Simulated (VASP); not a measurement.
# Sb (P6_3/mmc) in VASP: further runs, part 2 of 2

VASP 6.6.1. Earlier steps stand in the parts before.

## Step 4: Single point, PBE+D3(BJ) (strain -0.015 along x and y, +0.030 along z)

Contents of INCAR:

```
SYSTEM = Sb
PREC = Accurate
ENCUT = 520
EDIFF = 1E-7
ISMEAR = 0
SIGMA = 0.15
LREAL = .False.
LASPH = .True.
NELM = 80
ALGO = Normal
ISIF = 2
LWAVE = .False.
LCHARG = .False.
GGA = PE
IVDW = 12
NBANDS = 12
```

Contents of KPOINTS:

```
regular mesh
0
Gamma
  18 18 10
  0 0 0
```

Contents of POSCAR:

```
Sb
1.0
    3.3184651768      0.0000000000      0.0000000000
   -1.6592325884      2.8738751447      0.0000000000
    0.0000000000      0.0000000000      5.4899000000
Sb
2
Direct
    0.3333333333      0.6666666667      0.2500000000
    0.6666666667      0.3333333333      0.7500000000
```

Potentials or basis: VASP PAW PBE potentials, release 64 (Sb).

On the command line:

```sh
cat potpaw_PBE.64/Sb/POTCAR > POTCAR
mpirun -np 1 vasp_std > vasp.out
```

OUTCAR:

```text
SYSTEM = Sb
   PREC = Accurate
   ENCUT = 520
   EDIFF = 1E-7
   ISMEAR = 0
   LREAL = .False.
   LASPH = .True.
   NELM = 80
   ISIF = 2
   GGA = PE
   IVDW = 12
 IVDW          = 12

 ion  position               nearest neighbor table
   1  0.333  0.667  0.250-   2 3.35   2 3.35   2 3.35   2 3.35   2 3.35   2 3.35
   2  0.667  0.333  0.750-   1 3.35   1 3.35   1 3.35   1 3.35   1 3.35   1 3.35

  LATTYP: Found a hexagonal cell.
 ALAT       =     3.3184651768
 C/A-ratio  =     1.6543491366

  Lattice vectors:

 A1 = (   3.3184651768,   0.0000000000,   0.0000000000)
 A2 = (  -1.6592325884,   2.8738751447,   0.0000000000)
 A3 = (   0.0000000000,   0.0000000000,   5.4899000000)

Analysis of symmetry for initial positions (statically):
=====================================================================
 Subroutine PRICEL returns:
 Original cell was already a primitive cell.

 Routine SETGRP: Setting up the symmetry group for a
 hexagonal supercell.

 Subroutine GETGRP returns: Found 24 space group operations
 (whereof 12 operations were pure point group operations)
 out of a pool of 24 trial point group operations.

The static configuration has the point symmetry D_3d.
[... 177 lines left out ...]
      5      12.7590      0.00000
      6      14.3116      0.00000
      7      14.3878      0.00000
      8      14.3878      0.00000
      9      16.8965      0.00000
     10      17.9010      0.00000
     11      19.0073      0.00000
     12      19.0073      0.00000
[... 331 lines left out ...]
 k-point    24 :       0.3889    0.1111    0.0000
  band No.  band energies     occupation
      1      -0.7488      2.00000
      2       1.1765      2.00000
      3       4.4202      2.00000
      4       6.2283      2.00000
      5       6.3992      2.00000
      6       8.1786      2.00000
      7       9.1868      0.02399
      8      11.3872      0.00000
      9      14.8917      0.00000
     10      15.1928      0.00000
     11      19.1317      0.00000
     12      19.5659      0.00000

 [... further k-points ...]

------------------------ aborting loop because EDIFF is reached ----------------------------------------

 Edisp (eV)   -1.07901

 E8    (eV) :    -0.4979

  FORCE on cell =-STRESS in cart. coord.  units (eV):
  Direction    XX          YY          ZZ          XY          YZ          ZX
  --------------------------------------------------------------------------------------
  -------------------------------------------------------------------------------------
  Total      -0.10007    -0.10007    -0.11965     0.00000     0.00000    -0.00000
  in kB      -3.06242    -3.06242    -3.66143     0.00000     0.00000    -0.00000
  external pressure =       -3.26 kB  Pullay stress =        0.00 kB

 VOLUME and BASIS-vectors are now :
 -----------------------------------------------------------------------------
  energy-cutoff  :      520.00
  volume of cell :       52.36
      direct lattice vectors                 reciprocal lattice vectors
     3.318465177  0.000000000  0.000000000     0.301344130  0.173981114  0.000000000
    -1.659232588  2.873875145  0.000000000     0.000000000  0.347962229  0.000000000
     0.000000000  0.000000000  5.489900000     0.000000000  0.000000000  0.182152680

 POSITION                                       TOTAL-FORCE (eV/Angst)
 -----------------------------------------------------------------------------------
     -0.00000      1.91592      1.37247        -0.000000      0.000000      0.000000
      1.65923      0.95796      4.11742         0.000000     -0.000000      0.000000
 -----------------------------------------------------------------------------------
    total drift:                                0.000000     -0.000000      0.000000

  FREE ENERGIE OF THE ION-ELECTRON SYSTEM (eV)
  ---------------------------------------------------
  free  energy   TOTEN  =        -8.7942630693 eV

  energy  without entropy=       -8.7823377266  energy(sigma->0) =       -8.78830040
```

OSZICAR:

```text
N       E                     dE             d eps       ncg     rms          rms(c)
DAV:   1     0.346007682978E+02    0.34601E+02   -0.36665E+03  5328   0.668E+02
DAV:   2    -0.597741347295E+01   -0.40578E+02   -0.39389E+02  7196   0.109E+02
DAV:   3    -0.771024776422E+01   -0.17328E+01   -0.17142E+01  6664   0.250E+01
DAV:   4    -0.772328778731E+01   -0.13040E-01   -0.13035E-01  6052   0.263E+00
DAV:   5    -0.772342521566E+01   -0.13743E-03   -0.13743E-03  6336   0.295E-01    0.254E+00
DAV:   6    -0.771806596071E+01    0.53593E-02   -0.30145E-03  5976   0.292E-01    0.145E+00
DAV:   7    -0.771522293831E+01    0.28430E-02   -0.61039E-03  5684   0.416E-01    0.479E-02
DAV:   8    -0.771525533459E+01   -0.32396E-04   -0.11672E-04  6496   0.762E-02    0.141E-02
DAV:   9    -0.771525699104E+01   -0.16565E-05   -0.30104E-06  6008   0.126E-02    0.286E-03
DAV:  10    -0.771525634605E+01    0.64499E-06   -0.18663E-07  6012   0.269E-03    0.224E-03
DAV:  11    -0.771525579951E+01    0.54654E-06   -0.95713E-09  3404   0.705E-04    0.218E-04
DAV:  12    -0.771525585620E+01   -0.56687E-07   -0.11237E-09  3112   0.251E-04
   1 F= -.87942631E+01 E0= -.87883004E+01  d E =-.119253E-01
```

Run time: 1.8 min. Hardware: 1 thread of AMD EPYC 7R13 (Zen 3), shared host; peak memory 0.23 GiB.

What came out:

```yaml
Free_energy: -8.7943 eV
Pressure: -0.3 GPa
Band_gap_on_the_k_mesh: zero (bands 5 and 6 overlap by 8.03 eV)
Dispersion_energy_per_atom: -0.540 eV
```

Levels at points of the mesh, in eV from the Fermi level:
```csv
k point,band 3,band 4,band 5,band 6,band 7,band 8
"(0.00, 0.00, 0.00)",-6.07,3.81,3.81,5.36,5.44,5.44
"(0.50, 0.00, 0.00)",-4.51,-3.30,-2.38,-0.23,0.44,3.72
"(0.00, 0.00, 0.50)",-1.01,-1.01,4.62,4.62,4.62,4.62
"(0.50, 0.00, 0.50)",-5.54,-5.54,1.68,1.68,1.73,1.73
```

Caveat: the cell differs from its parent crystal (strain -0.015 along x and y, +0.030 along z); spin-orbit coupling is left out, which moves the levels of the heavy elements.

## Step 5: Single point, PBE+D3(BJ) (strain +0.015 along x and y, -0.030 along z)

Contents of INCAR:

```
SYSTEM = Sb
ALGO = Normal ; EDIFF = 1E-6
ENCUT = 520 ; GGA = PE
ISIF = 2 ; ISMEAR = 0
IVDW = 12 ; LASPH = .True.
LCHARG = .False. ; LREAL = .False.
LWAVE = .False. ; NBANDS = 12
NELM = 80 ; PREC = Accurate
SIGMA = 0.15
```

Contents of KPOINTS:

```
k-points
0
Gamma
  18 18 10
  0 0 0
```

Contents of POSCAR:

```
Sb
1.0
    3.4195351822      0.0000000000      0.0000000000
   -1.7097675911      2.9614043369      0.0000000000
    0.0000000000      0.0000000000      5.1701000000
Sb
2
Direct
    0.3333333333      0.6666666667      0.2500000000
    0.6666666667      0.3333333333      0.7500000000
```

On the command line:

```sh
cat potpaw_PBE.64/Sb/POTCAR > POTCAR
mpirun -np 1 vasp_std > vasp.out
```

It took 1.8 min on 1 thread of AMD EPYC 7R13 (Zen 3), shared host; peak memory 0.24 GiB.

The run converged. Its results:

| Item | Value |
| --- | --- |
| Free energy | -8.7762 eV |
| Pressure | -0.3 GPa |
| Band gap on the k mesh | zero (bands 5 and 6 overlap by 7.12 eV) |
| Dispersion energy per atom | -0.540 eV |

Stress tensor (GPa, compression positive):
```
-0.19  0.00  0.00
 0.00 -0.19  0.00
 0.00  0.00 -0.57
```

Levels at points of the mesh, in eV from the Fermi level:
```tsv
k point	band 1	band 2	band 3	band 4	band 5	band 6	band 7	band 8	band 9	band 10
(0.00, 0.00, 0.00)	-13.14	-8.44	-5.81	2.85	2.85	4.84	4.84	6.62	6.86	8.56
(0.50, 0.00, 0.00)	-9.73	-8.26	-3.95	-2.49	-2.41	-0.21	-0.15	3.89	3.98	7.52
(0.00, 0.00, 0.50)	-11.72	-11.72	0.17	0.17	3.85	3.85	3.85	3.85	8.01	8.01
(0.50, 0.00, 0.50)	-8.67	-8.67	-5.47	-5.47	1.27	1.27	2.31	2.31	5.83	5.83
```

Caveat: the cell differs from its parent crystal (strain +0.015 along x and y, -0.030 along z); spin-orbit coupling is left out, which moves the levels of the heavy elements.

## Step 6: Overview

| cell | gap on the mesh (eV) | pressure (GPa) |
| --- | --- | --- |
| a = 3.369, b = 3.369, c = 5.250 Å, angles 90.0, 90.0, 120.0°, 2 atoms | none | 0.8 |
| a = 3.318, b = 3.318, c = 5.410 Å, angles 90.0, 90.0, 120.0°, 2 atoms | none | 0.7 |
| a = 3.318, b = 3.318, c = 5.490 Å, angles 90.0, 90.0, 120.0°, 2 atoms | none | -0.3 |
| a = 3.420, b = 3.420, c = 5.170 Å, angles 90.0, 90.0, 120.0°, 2 atoms | none | -0.3 |

Alike in all rows: task single point; level PBE+D3(BJ); potentials or basis VASP PAW PBE potentials, release 64 (Sb); no spin polarisation; k mesh 18 × 18 × 10; cutoff (eV) 520; smearing gaussian 0.15 eV.

Caveats: spin-orbit coupling is left out, which moves the levels of the heavy elements.

Absolute energies hang on the potentials; compare differences alone.
